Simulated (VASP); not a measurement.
# Si24O47 (a cell with a defect) in VASP: relaxation of the atoms with PBEsol

Aim: the relaxation of the atoms of Si24O47 (a cell with a defect) with PBEsol.

All numbers are computed with VASP 6.6.1; they aren't measurements. Logs are shortened: lines on timing, memory, paths and dates and some standing lists are left out, and cuts for length are marked.

## Step 1: The cell of the first run

The cell holds a defect, 71 atoms: a = 9.902 Å, b = 9.902 Å, c = 10.886 Å, α = 90.00°, β = 90.00°, γ = 120.00°.

## Step 2: Relaxation of the atoms, PBEsol

Input file INCAR:

```
SYSTEM = Si24O47
PREC = Accurate ; ENCUT = 520
EDIFF = 1E-7 ; ISMEAR = -1
SIGMA = 0.05 ; LREAL = Auto
LASPH = .True. ; NELM = 120
ALGO = Normal ; ISIF = 2
LWAVE = .False. ; LCHARG = .False.
GGA = PS ; IBRION = 2
NSW = 100 ; EDIFFG = -0.03
ISYM = -1 ; GGA_COMPAT = .False.
NELMIN = 4 ; KPAR = 1
```

Input file KPOINTS:

```
explicit points
1
Reciprocal
  0.25000000   0.25000000   0.25000000 1
```

Input file POSCAR:

```
Si24O47
1.0
    9.9016390000      0.0000000000      0.0000000000
   -4.9508190000      8.5750710000      0.0000000000
    0.0000000000      0.0000000000     10.8858800000
Si O
24 47
Direct
    0.2375540000      0.0001910000      0.1688540000
    0.2355420000      0.9969730000      0.6651650000
    0.2343740000      0.4994540000      0.1638990000
    0.2324900000      0.4995710000      0.6664600000
    0.7325740000      0.9987990000      0.1671010000
    0.7305460000      0.9985240000      0.6672010000
    0.7376270000      0.5054110000      0.1679140000
    0.7369250000      0.4988240000      0.6664420000
    0.9994360000      0.2355950000      0.3316410000
    0.9999820000      0.2355930000      0.8329350000
    0.0007250000      0.7329560000      0.3335210000
    0.0029120000      0.7348020000      0.8327740000
    0.5004920000      0.2324490000      0.3352680000
    0.4969940000      0.2361540000      0.8328740000
    0.5024600000      0.7387970000      0.3369650000
    0.4998040000      0.7349130000      0.8336210000
    0.2633780000      0.2624790000      0.9999230000
    0.2651070000      0.2623520000      0.4987830000
    0.2643450000      0.7673570000      0.9997190000
    0.2652880000      0.7678930000      0.5012600000
    0.7595310000      0.2602810000      0.9999300000
    0.7619790000      0.2608800000      0.4984910000
    0.7649740000      0.7624470000      0.0039570000
    0.7645370000      0.7683480000      0.5027620000
    0.2055070000      0.1299380000      0.1073890000
    0.2022990000      0.1281230000      0.6057220000
    0.2084730000      0.6331830000      0.1064850000
    0.2046780000      0.6360880000      0.6089510000
    0.7069960000      0.1360970000      0.1081910000
    0.7063090000      0.1339470000      0.6084650000
    0.7086090000      0.6378130000      0.1066360000
    0.7048170000      0.6333900000      0.6064550000
    0.3693020000      0.0770550000      0.2754980000
    0.3672870000      0.0746300000      0.7737120000
    0.3658750000      0.5733470000      0.2713250000
    0.3654050000      0.5744500000      0.7733470000
    0.8665680000      0.0761520000      0.2722020000
    0.8654420000      0.0744520000      0.7729360000
    0.8672740000      0.5747610000      0.2746930000
    0.8688100000      0.5748860000      0.7738600000
    0.4281910000      0.2955480000      0.9386790000
    0.4249030000      0.7935160000      0.4380530000
    0.4274250000      0.7964170000      0.9429380000
    0.9257100000      0.2938490000      0.4388790000
    0.9305970000      0.2955880000      0.9380460000
    0.9232440000      0.7968670000      0.4451760000
    0.9263440000      0.7933610000      0.9388410000
    0.1385040000      0.2126120000      0.3952150000
    0.1330470000      0.2053410000      0.8926340000
    0.1334830000      0.7045850000      0.3942920000
    0.1316950000      0.7046390000      0.8942900000
    0.6374190000      0.2065160000      0.3968870000
    0.6294700000      0.2011720000      0.8937060000
    0.6335560000      0.7067010000      0.3936420000
    0.6289850000      0.7042530000      0.8897480000
    0.0752990000      0.3689760000      0.2242670000
    0.0732070000      0.3685720000      0.7283520000
    0.0693580000      0.8643580000      0.2288220000
    0.0719090000      0.8640660000      0.7247780000
    0.5734450000      0.3654620000      0.2248320000
    0.5729700000      0.3674320000      0.7259740000
    0.5727530000      0.8667350000      0.2250300000
    0.5722070000      0.8628120000      0.7240340000
    0.2927060000      0.4261260000      0.0572170000
    0.3010100000      0.4306880000      0.5559670000
    0.2924750000      0.9272110000      0.0576480000
    0.2916450000      0.9282740000      0.5611450000
    0.7939130000      0.4287610000      0.0583120000
    0.7930510000      0.4258580000      0.5597920000
    0.7918900000      0.9227450000      0.0606240000
    0.7923050000      0.9260860000      0.5594730000
```

Potentials or basis: VASP PAW PBE potentials, release 64 (Si, O).

Run with:

```console
> cat potpaw_PBE.64/Si/POTCAR potpaw_PBE.64/O/POTCAR > POTCAR
> mpirun -np 4 vasp_std > vasp.out
```

OUTCAR:

```text
SYSTEM = Si24O47
   PREC = Accurate
   ENCUT = 520
   EDIFF = 1E-7
   ISMEAR = -1
   LREAL = Auto
   LASPH = .True.
   NELM = 120
   ISIF = 2
   GGA = PS
   IBRION = 2
   NSW = 100
   EDIFFG = -0.03
   ISYM = -1
   NELMIN = 4

 ion  position               nearest neighbor table
   1  0.238  0.000  0.169-  25 1.61  33 1.62  66 1.64  58 1.66  13 3.06  19 3.06  11 3.08  17 3.09

   2  0.236  0.997  0.665-  67 1.56  26 1.63  59 1.63  34 1.64  20 3.01  12 3.06  18 3.08  14 3.08

   3  0.234  0.499  0.164-  56 1.60  27 1.60  64 1.62  35 1.63  17 3.07   9 3.08  19 3.09
   4  0.232  0.500  0.666-  57 1.61  36 1.63  28 1.63  65 1.68  10 3.07  20 3.09  16 3.10  18 3.12
[... 83 lines left out ...]
  70  0.792  0.923  0.061-  23 1.60   5 1.64
  71  0.792  0.926  0.559-  24 1.57   6 1.64

IMPORTANT INFORMATION: All symmetrisations will be switched off!
NOSYMM: (Re-)initialisation of all symmetry stuff for point group C_1.

----------------------------------------------------------------------------------------

                                     Primitive cell

  volume of cell :     924.2902

  direct lattice vectors                    reciprocal lattice vectors
     9.901639000  0.000000000  0.000000000     0.100993381  0.058308549  0.000000000
    -4.950819000  8.575071000  0.000000000     0.000000000  0.116617110  0.000000000
     0.000000000  0.000000000 10.885880000     0.000000000  0.000000000  0.091862119

  length of vectors
     9.901639000  9.901638825 10.885880000     0.116617108  0.116617110  0.091862119

  position of ions in fractional coordinates (direct lattice)
     0.237554000  0.000191000  0.168854000
     0.235542000  0.996973000  0.665165000
     0.234374000  0.499454000  0.163899000
     0.232490000  0.499571000  0.666460000
     0.732574000  0.998799000  0.167101000
     0.730546000  0.998524000  0.667201000
[... 63 lines left out ...]
     0.791890000  0.922745000  0.060624000
     0.792305000  0.926086000  0.559473000

  ion indices of the primitive-cell ions
   primitive index   ion index
                 1           1
                 2           2
                 3           3
                 4           4
                 5           5
                 6           6
[... 63 lines left out ...]
                70          70
                71          71

----------------------------------------------------------------------------------------

[... 46 lines left out ...]
     AMIX     =   0.40;   BMIX     =  1.00
     AMIX_MAG =   1.60;   BMIX_MAG =  1.00
  volume/ion in A,a.u.               =      13.02        87.85
  Fermi-wavevector in a.u.,A,eV,Ry     =   1.215167  2.296333 20.090783  1.476631
  Thomas-Fermi vector in A             =   2.350563
   LORBIT       =      0    0 simple, 1 ext, 2 COOP (PROOUT), +10 PAW based schemes
   GGA     = PS    functional components
   LHFCALC =     F    Hartree Fock is set to
   AEXX    =    0.0000 exact exchange contribution
   IVDW    =     0    specifies the selected vdW correction
   LEPSILON=     F    determine dielectric tensor
   LRPA    =     F    only Hartree local field effects (RPA)
 conjugate gradient relaxation of ions
 non-spin polarized calculation
  energy-cutoff  :      520.00
  volume of cell :      924.29
 maximum number of plane-waves:     24895
 NGX is ok and might be reduce to    80

--------------------------------------- Ionic step        1  -------------------------------------------

 number of electron     378.0000009 magnetization

 Free energy of the ion-electron system (eV)
  ---------------------------------------------------
  ext. energy  EPLUGINS =         0.00000000
  ---------------------------------------------------
  free energy    TOTEN  =      -579.16326398 eV

  energy without entropy =     -579.16326398  energy(sigma->0) =     -579.16326398

------------------------ aborting loop because EDIFF is reached ----------------------------------------

  FORCE on cell =-STRESS in cart. coord.  units (eV):
  Direction    XX          YY          ZZ          XY          YZ          ZX
  --------------------------------------------------------------------------------------
  -------------------------------------------------------------------------------------
  Total       -0.9568064     10.8525057      5.1831517      2.2813150     -0.2991095      7.4570601
  in kB       -1.6585414     18.8118822      8.9845461      3.9544626     -0.5184806     12.9261702
  external PRESSURE =       8.7126290 kB  Pullay stress =       0.0000000 kB
[... 296 lines left out ...]
  FREE ENERGIE OF THE ION-ELECTRON SYSTEM (eV)
  ---------------------------------------------------
  free  energy   TOTEN  =      -580.5447646129 eV

  energy  without entropy=     -580.5447646129  energy(sigma->0) =     -580.54476461

[... ionic steps 4 to 54 ...]

--------------------------------------- Ionic step       55  -------------------------------------------

 number of electron     378.0000006 magnetization

------------------------ aborting loop because EDIFF is reached ----------------------------------------
[... 205 lines left out ...]
--------------------------------------- Ionic step       57  -------------------------------------------

 number of electron     378.0000006 magnetization

 Free energy of the ion-electron system (eV)
  ---------------------------------------------------
  ext. energy  EPLUGINS =         0.00000000
  ---------------------------------------------------
  free energy    TOTEN  =      -581.63351115 eV

  energy without entropy =     -581.63351115  energy(sigma->0) =     -581.63351115

 E-fermi :   2.4497     XC(G=0):  -9.2815

 val. band max:        1.2327938912   @ k =   0.2500   0.2500   0.2500
 cond. band min:       7.1785874575   @ k =   0.2500   0.2500   0.2500
 fundamental gap:      5.9457935663
 Fermi energy:         2.4496691077

 k-point     1 :       0.2500    0.2500    0.2500
  band No.  band energies     occupation
      1     -18.2713      2.00000
      2     -18.1240      2.00000
      3     -18.1084      2.00000
      4     -18.0608      2.00000
      5     -17.9694      2.00000
      6     -17.9128      2.00000
[... 193 lines left out ...]
    200       9.3669      0.00000
    201       9.4874      0.00000
 [bands above 201 left out]

------------------------ aborting loop because EDIFF is reached ----------------------------------------

  FORCE on cell =-STRESS in cart. coord.  units (eV):
  Direction    XX          YY          ZZ          XY          YZ          ZX
  --------------------------------------------------------------------------------------
  -------------------------------------------------------------------------------------
  Total       -4.3591624      1.6862254     -2.0549367     -1.7432460      1.7657606      3.7569572
  in kB       -7.5562319      2.9229263     -3.5620555     -3.0217664      3.0607936      6.5123611
  external PRESSURE =      -2.7317870 kB  Pullay stress =       0.0000000 kB
[... 86 lines left out ...]
  FREE ENERGIE OF THE ION-ELECTRON SYSTEM (eV)
  ---------------------------------------------------
  free  energy   TOTEN  =      -581.6335111539 eV

  energy  without entropy=     -581.6335111538  energy(sigma->0) =     -581.63351115

 reached required accuracy - stopping structural energy minimisation
```

Wall time 56 min (4 MPI ranks of Intel Xeon 6975P-C (Granite Rapids), shared host); peak memory 0.45 GiB.

What came out:

| Quantity | Value |
| --- | --- |
| Free energy | -581.6335 eV |
| Energy gained by relaxing | 34.8 meV/atom |
| Ionic steps | 57 |
| Pressure after relaxing | -0.3 GPa |
| Largest force after relaxing | 0.028 eV/Å |
| Band gap on the k mesh | 5.95 eV |

Forces on the atoms (eV/Å):
```
Si   0.012  0.005  0.005
Si  -0.001  0.005 -0.006
Si   0.001  0.002  0.003
Si  -0.001 -0.004 -0.007
Si   0.003  0.004  0.005
Si  -0.004  0.003 -0.006
Si   0.003  0.010  0.002
Si   0.010  0.005  0.001
Si   0.014  0.013 -0.009
Si   0.005 -0.005  0.010
Si  -0.007 -0.012  0.003
Si   0.008  0.008  0.008
Si   0.017  0.004 -0.021
Si  -0.007  0.005  0.004
Si  -0.005 -0.008 -0.004
Si  -0.007  0.003 -0.013
Si   0.007  0.012  0.000
Si  -0.015 -0.013  0.005
Si  -0.015  0.008  0.005
Si   0.006 -0.013  0.007
Si  -0.004  0.011  0.012
Si  -0.013 -0.010 -0.007
Si  -0.006  0.003  0.011
Si  -0.003 -0.001  0.004
O    0.003 -0.001 -0.007
O   -0.003  0.009 -0.009
O    0.008  0.006  0.004
O   -0.008  0.007  0.002
O    0.001 -0.013 -0.003
O   -0.005  0.000  0.006
O    0.007 -0.010 -0.001
O    0.012  0.007  0.008
O   -0.019 -0.013 -0.015
O    0.002  0.001 -0.003
O   -0.013  0.011  0.002
O    0.020 -0.008 -0.004
O    0.001  0.015 -0.010
O   -0.006 -0.010 -0.001
O   -0.003  0.002 -0.018
O   -0.007  0.002 -0.002
O   -0.006 -0.001 -0.003
O   -0.011 -0.015  0.003
O    0.002  0.001 -0.005
O    0.009 -0.015  0.006
O   -0.010 -0.013  0.004
O    0.018  0.007 -0.007
O    0.005 -0.001  0.004
O   -0.004  0.004  0.002
O   -0.004 -0.005  0.000
O   -0.006 -0.004  0.022
O    0.007 -0.002  0.009
O   -0.010 -0.001  0.007
O    0.006  0.001 -0.014
O    0.004 -0.006 -0.002
O    0.013 -0.007  0.005
O   -0.002  0.015 -0.003
O   -0.002  0.000  0.002
O    0.004 -0.012  0.001
O   -0.001 -0.001  0.004
O   -0.017  0.005 -0.004
O    0.016  0.014  0.003
O    0.002 -0.005 -0.007
O    0.012  0.009 -0.013
O   -0.021 -0.009  0.007
O    0.006 -0.005  0.021
O   -0.002  0.011 -0.001
O    0.003 -0.010 -0.003
O   -0.016  0.001  0.008
O    0.010 -0.003 -0.002
O    0.005  0.008 -0.007
O    0.001 -0.003  0.005
```

Stress tensor (GPa, compression positive):
```
-0.76 -0.30  0.65
-0.30  0.29  0.31
 0.65  0.31 -0.36
```

Step by step:
```
step  energy change (eV)  largest force (eV/Å)  pressure (GPa)
   1              0.0000                4.1928            0.87
   3             -1.3815                2.1018            0.05
   5             -1.4752                1.5462           -0.44
   7             -1.8043                1.0586           -0.72
   9             -1.9321                0.7488           -0.89
  11             -2.0480                0.6307           -0.85
  13             -2.1372                0.5443           -0.78
  15             -2.2184                0.4420           -0.71
  17             -2.2797                0.4452           -0.61
  19             -2.3228                0.3529           -0.57
  21             -2.3529                0.2680           -0.56
  23             -2.3795                0.2294           -0.56
  25             -2.3990                0.2123           -0.52
  27             -2.4128                0.1773           -0.44
  29             -2.4235                0.1592           -0.37
  31             -2.4329                0.1378           -0.29
  33             -2.4388                0.1101           -0.24
  35             -2.4435                0.1061           -0.22
  37             -2.4485                0.0843           -0.22
  39             -2.4528                0.0768           -0.23
  41             -2.4572                0.0679           -0.24
  43             -2.4608                0.0665           -0.24
  45             -2.4637                0.0687           -0.23
  47             -2.4658                0.0545           -0.22
  49             -2.4673                0.0418           -0.22
  51             -2.4683                0.0418           -0.23
  53             -2.4691                0.0476           -0.24
  55             -2.4697                0.0313           -0.26
  57             -2.4702                0.0275           -0.27
```

Final structure:
```xyz
71
Lattice="9.9016 0.0000 0.0000 -4.9508 8.5751 0.0000 0.0000 0.0000 10.8859" Properties=species:S:1:pos:R:3 pbc="T T T"
Si   -2.6257    8.5732    1.8382
Si   -2.5658    8.5516    7.2241
Si   -0.1612    4.2817    1.8055
Si    0.0105    4.1968    7.1834
Si    2.3589    8.5568    1.7770
Si    2.3047    8.5692    7.2553
Si    4.7060    4.2699    1.9006
Si    4.8348    4.3377    7.3067
Si    8.6609    2.0174    3.5957
Si    8.7172    2.0225    9.0483
Si    6.2589    6.2965    3.6284
Si   -3.6257    6.3776    9.0928
Si    3.4288    2.1131    3.8079
Si    3.7760    2.0342    9.0660
Si    1.3456    6.2877    3.5931
Si    1.3411    6.2741    9.0624
Si    1.2878    2.2539   10.8827
Si    1.4723    2.2695    5.2533
Si   -1.1219    6.5967    0.0145
Si   -1.1063    6.4802    5.4073
Si    6.2464    2.2908    0.0022
Si    6.1349    2.2970    5.4948
Si    3.8025    6.5427   10.8802
Si    3.8032    6.5809    5.4376
O     1.3796    1.1195    1.1517
O     1.5769    1.1059    6.4006
O    -1.0892    5.4380    1.1532
O    -0.9709    5.2605    6.4616
O     6.3877    1.1479    1.1443
O     6.3046    1.1374    6.6178
O     3.8299    5.4351    1.1832
O     3.8864    5.4485    6.6022
O     3.1492    0.6783    3.0644
O     3.2667    0.6469    8.4096
O     0.8011    4.8881    2.9726
O     0.8206    4.8821    8.4147
O     8.2694    0.5863    2.9387
O     8.1643    0.6226    8.4456
O     5.6846    4.8998    3.0377
O     5.7368    4.9728    8.4932
O     2.7387    2.5252   10.2139
O     0.3292    6.8181    4.7376
O     0.3508    6.7851   10.2480
O     7.4924    2.4511    4.6306
O     7.6701    2.6169   10.1572
O     5.2699    6.8466    4.7985
O     5.2804    6.8350   10.2861
O     0.2034    1.8635    4.3066
O     0.2456    1.7400    9.7537
O    -2.1662    6.0545    4.2516
O    -2.1429    6.1677    9.7101
O     4.8370    1.9156    4.6020
O     5.2253    1.7759    9.7363
O     2.8055    6.0501    4.2632
O     2.8199    6.0319    9.6881
O    -1.1394    3.1531    2.4353
O    -0.9540    3.0447    7.8047
O    -3.5646    7.3877    2.4267
O    -3.5964    7.4928    7.9065
O     3.6767    3.2354    2.6303
O     3.8791    3.1698    7.9054
O     1.4161    7.4039    2.4169
O     1.3832    7.3949    7.8875
O     0.7824    3.6480    0.6480
O     1.0739    3.6354    6.0741
O    -1.5984    7.9804    0.7212
O    -1.5787    7.8069    6.1878
O     5.6381    3.5952    0.7488
O     5.8582    3.7274    6.2062
O     3.2727    7.9465    0.5931
O     3.2566    7.9633    6.0833
```

Caveat: the PAW data sets were made with another functional, which shifts forces and pressure a little.
